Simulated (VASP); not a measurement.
# InP (F-43m) in VASP: single point with r2SCAN

Aim: the single point of InP with r2SCAN.

All numbers are computed with VASP 6.6.1; they aren't measurements. Logs are shortened: lines on timing, memory, paths and dates and some standing lists are left out, and cuts for length are marked.

## Step 1: The cell of the first run

Symmetry: F-43m, No. 216, cubic system. The conventional cell has a = 5.960 Å, b = 5.960 Å, c = 5.960 Å, α = 90.00°, β = 90.00°, γ = 90.00°. Within 3.4 Å of In (site symmetry -43m) lie 4 P at 2.58 Å. P (site symmetry -43m) has 4 In at 2.58 Å within 3.4 Å.

## Step 2: Single point, r2SCAN

POSCAR reads:

```
InP
1.0
    0.0000000000      2.9799784699      2.9799784699
    2.9799784699      0.0000000000      2.9799784699
    2.9799784699      2.9799784699      0.0000000000
In P
1 1
Direct
    0.0000000000      0.0000000000      0.0000000000
    0.2500000000      0.2500000000      0.2500000000
```

INCAR.step1 reads:

```
  ALGO = Normal
  EDIFF = 1E-5
  ENCUT = 550
  GGA = PE
  GGA_COMPAT = False
  ISMEAR = 0
  LASPH = True
  LCHARG = False
  LREAL = False
  LWAVE = True
  NBANDS = 16
  NELM = 120
  PREC = Accurate
  SIGMA = 0.02
```

INCAR.step2 reads:

```
  ALGO = Normal
  EDIFF = 1E-6
  ENCUT = 550
  GGA_COMPAT = False
  ISIF = 2
  ISMEAR = 0
  ISTART = 1
  LASPH = True
  LCHARG = False
  LMIXTAU = True
  LREAL = False
  LWAVE = False
  METAGGA = R2SCAN
  NBANDS = 16
  NELM = 120
  PREC = Accurate
  SIGMA = 0.02
```

KPOINTS reads:

```
k-points
0
Gamma
  10 10 10
```

Potentials or basis: VASP PAW PBE potentials, release 64 (In_d, P).

Started as:

```console
$ cat potpaw_PBE.64/In_d/POTCAR potpaw_PBE.64/P/POTCAR > POTCAR
$ cp INCAR.step1 INCAR
$ mpirun -np 1 vasp_std > vasp.out
$ cp INCAR.step2 INCAR
$ mpirun -np 1 vasp_std > vasp.out
```

OUTCAR:

```text
EDIFF = 1E-6
   ENCUT = 550
   ISIF = 2
   ISMEAR = 0
   ISTART = 1
   LASPH = True
   LREAL = False
   METAGGA = R2SCAN
   NELM = 120
   PREC = Accurate

 ion  position               nearest neighbor table
   1  0.000  0.000  0.000-   2 2.58   2 2.58   2 2.58   2 2.58
   2  0.250  0.250  0.250-   1 2.58   1 2.58   1 2.58   1 2.58

  LATTYP: Found a face centered cubic cell.
 ALAT       =     5.9599569398

  Lattice vectors:

 A1 = (   0.0000000000,   2.9799784699,   2.9799784699)
 A2 = (   2.9799784699,   0.0000000000,   2.9799784699)
 A3 = (   2.9799784699,   2.9799784699,   0.0000000000)

Analysis of symmetry for initial positions (statically):
=====================================================================
 Subroutine PRICEL returns:
 Original cell was already a primitive cell.

 Routine SETGRP: Setting up the symmetry group for a
 face centered cubic supercell.

 Subroutine GETGRP returns: Found 24 space group operations
 (whereof 24 operations were pure point group operations)
 out of a pool of 48 trial point group operations.

The static configuration has the point symmetry T_d .

Analysis of symmetry for dynamics (positions and initial velocities):
=====================================================================
 Subroutine PRICEL returns:
 Original cell was already a primitive cell.

 Routine SETGRP: Setting up the symmetry group for a
 face centered cubic supercell.

 Subroutine GETGRP returns: Found 24 space group operations
 (whereof 24 operations were pure point group operations)
 out of a pool of 48 trial point group operations.

The dynamic configuration has the point symmetry T_d .

 Subroutine INISYM returns: Found 24 space group operations
 (whereof 24 operations are pure point group operations),
 and found     1 'primitive' translations

----------------------------------------------------------------------------------------

                                     Primitive cell

  volume of cell :      52.9260

  direct lattice vectors                    reciprocal lattice vectors
     0.000000000  2.979978470  2.979978470    -0.167786447  0.167786447  0.167786447
     2.979978470  0.000000000  2.979978470     0.167786447 -0.167786447  0.167786447
     2.979978470  2.979978470  0.000000000     0.167786447  0.167786447 -0.167786447

  length of vectors
     4.214325968  4.214325968  4.214325968     0.290614651  0.290614651  0.290614651

  position of ions in fractional coordinates (direct lattice)
     0.000000000  0.000000000  0.000000000
     0.250000000  0.250000000  0.250000000

  ion indices of the primitive-cell ions
   primitive index   ion index
                 1           1
                 2           2

----------------------------------------------------------------------------------------

 KPOINTS: k-points

Automatic generation of k-mesh.
 Grid dimensions read from file:
 generate k-points for:   10   10   10

 Generating k-lattice:

  Cartesian coordinates                     Fractional coordinates (reciprocal lattice)
    -0.016778645  0.016778645  0.016778645     0.100000000  0.000000000  0.000000000
     0.016778645 -0.016778645  0.016778645     0.000000000  0.100000000  0.000000000
     0.016778645  0.016778645 -0.016778645     0.000000000  0.000000000  0.100000000

  Length of vectors
     0.029061465  0.029061465  0.029061465

  Shift w.r.t. Gamma in fractional coordinates (k-lattice)
     0.000000000  0.000000000  0.000000000

 Subroutine IBZKPT returns following result:
 ===========================================

 Found     47 irreducible k-points:

 Following reciprocal coordinates:
            Coordinates               Weight
  0.000000  0.000000  0.000000      1.000000
  0.100000  0.000000  0.000000      8.000000
  0.200000  0.000000  0.000000      8.000000
  0.300000  0.000000  0.000000      8.000000
  0.400000  0.000000  0.000000      8.000000
  0.500000  0.000000  0.000000      4.000000
[... 16 lines left out ...]
  0.300000  0.300000  0.000000      6.000000
  0.400000  0.300000  0.000000     24.000000
 [... further k-points ...]
   k-points           NKPTS =     47   k-points in BZ     NKDIM =     47   number of bands    NBANDS=     16
   number of dos      NEDOS =    301   number of ions     NIONS =      2
   total plane-waves  NPLWV =  32768
   dimension x,y,z NGX =    32 NGY =   32 NGZ =   32
   dimension x,y,z NGXF=    64 NGYF=   64 NGZF=   64
   ions per type =               1   1
   NGX,Y,Z   is equivalent  to a cutoff of  12.62, 12.62, 12.62 a.u.
   NGXF,Y,Z  is equivalent  to a cutoff of  25.25, 25.25, 25.25 a.u.
 SYSTEM =  unknown system
   PREC   = accura    normal or accurate (medium, high low for compatibility)
   ISTART =      1    job   : 0-new  1-cont  2-samecut
   ICHARG =      0    charge: 1-file 2-atom 10-const
   ISPIN  =      1    spin polarized calculation?
   LNONCOLLINEAR =      F non collinear calculations
   LSORBIT =      F    spin-orbit coupling
   LASPH  =      T    aspherical Exc in radial PAW
   ENCUT  =  550.0 eV  40.42 Ry    6.36 a.u.   8.06  8.06  8.06*2*pi/ulx,y,z
   NELM   =    120;   NELMIN=  2; NELMDL=  0     # of ELM steps
   EDIFF  = 0.1E-05   stopping-criterion for ELM
   LREAL  =      F    real-space projection
   EDIFFG = 0.1E-04   stopping-criterion for IOM
   NSW    =      0    number of steps for IOM
   IBRION =     -1    ionic relax: 0-MD 1-quasi-New 2-CG
   NFREE  =      0    steps in history (QN), initial steepest desc. (CG)
   ISIF   =      2    stress and relaxation
   ISYM   =      2    0-nonsym 1-usesym 2-fastsym
   POTIM  = 0.5000    time-step for ionic-motion
   TEBEG  =    0.0;   TEEND  =   0.0 temperature during run
   PSTRESS=    0.0 pullay stress
   NELECT =      18.0000    total number of electrons
   NUPDOWN=      -1.0000    fix difference up-down
   EMIN   =  10.00;   EMAX   =-10.00  energy-range for DOS
   EFERMI =   0.00;   METHOD = LEGACY
   ISMEAR =     0;   SIGMA  =   0.02  broadening in eV -4-tet -1-fermi 0-gaus
   EFERMI_NEDOS =   21; number of points for ismear=-14 and -15
   IALGO  =     38    algorithm
   IMIX   =      4    mixing-type and parameters
     AMIX     =   0.40;   BMIX     =  1.00
     AMIX_MAG =   1.60;   BMIX_MAG =  1.00
  volume/ion in A,a.u.               =      26.46       178.58
  Fermi-wavevector in a.u.,A,eV,Ry     =   1.142727  2.159441 17.766832  1.305825
  Thomas-Fermi vector in A             =   2.279424
   LORBIT       =      0    0 simple, 1 ext, 2 COOP (PROOUT), +10 PAW based schemes
   METAGGA = R2SCAN    functional components
   LHFCALC =     F    Hartree Fock is set to
   AEXX    =    0.0000 exact exchange contribution
   IVDW    =     0    specifies the selected vdW correction
   LEPSILON=     F    determine dielectric tensor
   LRPA    =     F    only Hartree local field effects (RPA)
 non-spin polarized calculation
 Gauss-broadening in eV      SIGMA  =   0.02
  energy-cutoff  :      550.00
  volume of cell :       52.93
 maximum number of plane-waves:      1572
   NGX = 17   NGY = 17   NGZ = 17

 number of electron      18.0000005 magnetization

 Free energy of the ion-electron system (eV)
  ---------------------------------------------------
  ext. energy  EPLUGINS =         0.00000000
  ---------------------------------------------------
  free energy    TOTEN  =       -32.29087625 eV

  energy without entropy =      -32.29087625  energy(sigma->0) =      -32.29087625

 E-fermi :   4.5709     XC(G=0):  -9.6481

 val. band max:        4.4737968794   @ k =   0.0000   0.0000   0.0000
 cond. band min:       5.3482042081   @ k =   0.0000   0.0000   0.0000
 fundamental gap:      0.8744073287
 Fermi energy:         4.5709015627

 k-point     1 :       0.0000    0.0000    0.0000
  band No.  band energies     occupation
      1     -10.0926      2.00000
      2     -10.0926      2.00000
      3     -10.0926      2.00000
      4      -9.9393      2.00000
      5      -9.9393      2.00000
      6      -7.1838      2.00000
[... 8 lines left out ...]
     15      14.3159      0.00000
     16      14.3159      0.00000

 k-point     2 :       0.1000    0.0000    0.0000
  band No.  band energies     occupation
      1     -10.1041      2.00000
      2     -10.0882      2.00000
      3     -10.0882      2.00000
      4      -9.9393      2.00000
      5      -9.9393      2.00000
      6      -7.0720      2.00000
[... 8 lines left out ...]
     15      13.8379      0.00000
     16      13.9092      0.00000

 k-point     3 :       0.2000    0.0000    0.0000
  band No.  band energies     occupation
      1     -10.1329      2.00000
      2     -10.0772      2.00000
      3     -10.0772      2.00000
      4      -9.9383      2.00000
      5      -9.9383      2.00000
      6      -6.7519      2.00000
[... 8 lines left out ...]
     15      13.4233      0.00000
     16      14.2248      0.00000

 k-point     4 :       0.3000    0.0000    0.0000
  band No.  band energies     occupation
      1     -10.1668      2.00000
      2     -10.0655      2.00000
      3     -10.0655      2.00000
      4      -9.9351      2.00000
      5      -9.9351      2.00000
      6      -6.2774      2.00000
[... 8 lines left out ...]
     15      13.7208      0.00000
     16      13.7993      0.00000

 k-point     5 :       0.4000    0.0000    0.0000
  band No.  band energies     occupation
      1     -10.1929      2.00000
      2     -10.0578      2.00000
      3     -10.0578      2.00000
      4      -9.9306      2.00000
      5      -9.9306      2.00000
      6      -5.7819      2.00000
[... 8 lines left out ...]
     15      14.7065      0.00000
     16      14.7065      0.00000

 k-point     6 :       0.5000    0.0000    0.0000
  band No.  band energies     occupation
      1     -10.2026      2.00000
      2     -10.0554      2.00000
      3     -10.0554      2.00000
      4      -9.9283      2.00000
      5      -9.9283      2.00000
      6      -5.5449      2.00000
[... 8 lines left out ...]
     15      15.5825      0.00000
     16      15.5825      0.00000

 k-point     7 :       0.1000    0.1000    0.0000
  band No.  band energies     occupation
      1     -10.1127      2.00000
      2     -10.0839      2.00000
      3     -10.0839      2.00000
      4      -9.9426      2.00000
      5      -9.9363      2.00000
      6      -7.0349      2.00000
[... 8 lines left out ...]
     15      14.1432      0.00000
     16      14.4147      0.00000

 k-point     8 :       0.2000    0.1000    0.0000
  band No.  band energies     occupation
      1     -10.1367      2.00000
      2     -10.0748      2.00000
      3     -10.0728      2.00000
      4      -9.9453      2.00000
      5      -9.9334      2.00000
      6      -6.7843      2.00000
[... 8 lines left out ...]
     15      14.2211      0.00000
     16      14.9419      0.00000

 k-point     9 :       0.3000    0.1000    0.0000
  band No.  band energies     occupation
      1     -10.1663      2.00000
      2     -10.0649      2.00000
      3     -10.0605      2.00000
      4      -9.9449      2.00000
      5      -9.9299      2.00000
      6      -6.3584      2.00000
[... 8 lines left out ...]
     15      14.3321      0.00000
     16      14.6873      0.00000
[... 172 lines left out ...]
 k-point    19 :       0.5000    0.2000    0.0000
  band No.  band energies     occupation
      1     -10.2167      2.00000
      2     -10.0429      2.00000
      3     -10.0337      2.00000
      4      -9.9484      2.00000
      5      -9.9234      2.00000
      6      -5.3787      2.00000
[... 8 lines left out ...]
     15      15.6597      0.00000
     16      16.3020      0.00000

 k-point    20 :      -0.4000    0.2000    0.0000
  band No.  band energies     occupation
      1     -10.2140      2.00000
      2     -10.0451      2.00000
      3     -10.0363      2.00000
      4      -9.9402      2.00000
      5      -9.9303      2.00000
      6      -5.3121      2.00000
[... 8 lines left out ...]
     15      14.3757      0.00000
     16      16.0595      0.00000

 k-point    21 :      -0.3000    0.2000    0.0000
  band No.  band energies     occupation
      1     -10.1998      2.00000
      2     -10.0491      2.00000
      3     -10.0452      2.00000
      4      -9.9386      2.00000
      5      -9.9343      2.00000
      6      -5.6445      2.00000
[... 8 lines left out ...]
     15      15.1353      0.00000
     16      16.3565      0.00000

 k-point    22 :      -0.2000    0.2000    0.0000
  band No.  band energies     occupation
      1     -10.1776      2.00000
      2     -10.0588      2.00000
      3     -10.0556      2.00000
      4      -9.9430      2.00000
      5      -9.9321      2.00000
      6      -6.1159      2.00000
[... 8 lines left out ...]
     15      15.1373      0.00000
     16      16.1821      0.00000

 k-point    23 :       0.3000    0.3000    0.0000
  band No.  band energies     occupation
      1     -10.2132      2.00000
      2     -10.0315      2.00000
      3     -10.0315      2.00000
      4      -9.9660      2.00000
      5      -9.9187      2.00000
      6      -5.9725      2.00000
[... 8 lines left out ...]
     15      15.1258      0.00000
     16      17.6816      0.00000

 k-point    24 :       0.4000    0.3000    0.0000
  band No.  band energies     occupation
      1     -10.2319      2.00000
      2     -10.0226      2.00000
      3     -10.0200      2.00000
      4      -9.9692      2.00000
      5      -9.9155      2.00000
      6      -5.5759      2.00000
[... 8 lines left out ...]
     15      15.5688      0.00000
     16      17.5632      0.00000

 [... further k-points ...]

------------------------ aborting loop because EDIFF is reached ----------------------------------------

  FORCE on cell =-STRESS in cart. coord.  units (eV):
  Direction    XX          YY          ZZ          XY          YZ          ZX
  --------------------------------------------------------------------------------------
  -------------------------------------------------------------------------------------
  Total       -0.6059827     -0.6059827     -0.6059827      0.0000000      0.0000000     -0.0000000
  in kB      -18.3443109    -18.3443109    -18.3443109      0.0000000      0.0000000     -0.0000000
  external PRESSURE =     -18.3443109 kB  Pullay stress =       0.0000000 kB

 VOLUME and BASIS-vectors are now :
 -----------------------------------------------------------------------------
  energy-cutoff  :      550.00
  volume of cell :       52.93
      direct lattice vectors                 reciprocal lattice vectors
     0.000000000  2.979978470  2.979978470    -0.167786447  0.167786447  0.167786447
     2.979978470  0.000000000  2.979978470     0.167786447 -0.167786447  0.167786447
     2.979978470  2.979978470  0.000000000     0.167786447  0.167786447 -0.167786447

 POSITION                                       TOTAL-FORCE (eV/Angst)
 -----------------------------------------------------------------------------------
      0.00000      0.00000      0.00000        -0.000000     -0.000000      0.000000
      1.48999      1.48999      1.48999         0.000000      0.000000     -0.000000
 -----------------------------------------------------------------------------------
    total drift:                               -0.000000     -0.000000     -0.000000

  FREE ENERGIE OF THE ION-ELECTRON SYSTEM (eV)
  ---------------------------------------------------
  free  energy   TOTEN  =       -32.2908762532 eV

  energy  without entropy=      -32.2908762532  energy(sigma->0) =      -32.29087625
```

Run time: 75 s. Hardware: 1 thread of Intel Xeon (Emerald Rapids), shared host; peak memory 0.21 GiB.

Results:

- Free energy: -32.2909 eV
- Pressure: -1.8 GPa
- Band gap on the k mesh: 0.87 eV

Levels at points of the mesh, in eV from the valence-band top:
```
           k point  band 6  band 7  band 8  band 9  band 10  band 11  band 12  band 13
(0.00, 0.00, 0.00)  -11.66    0.00    0.00    0.00     0.87     4.44     4.44     4.44
(0.50, 0.00, 0.00)  -10.02   -5.61   -0.94   -0.94     1.73     5.15     5.15     7.43
(0.50, 0.50, 0.00)   -9.40   -5.66   -2.24   -2.24     2.09     2.54     9.55     9.96
```

Caveat: the PAW data sets were made with another functional, which shifts forces and pressure a little; spin-orbit coupling is left out, which moves the levels of the heavy elements.
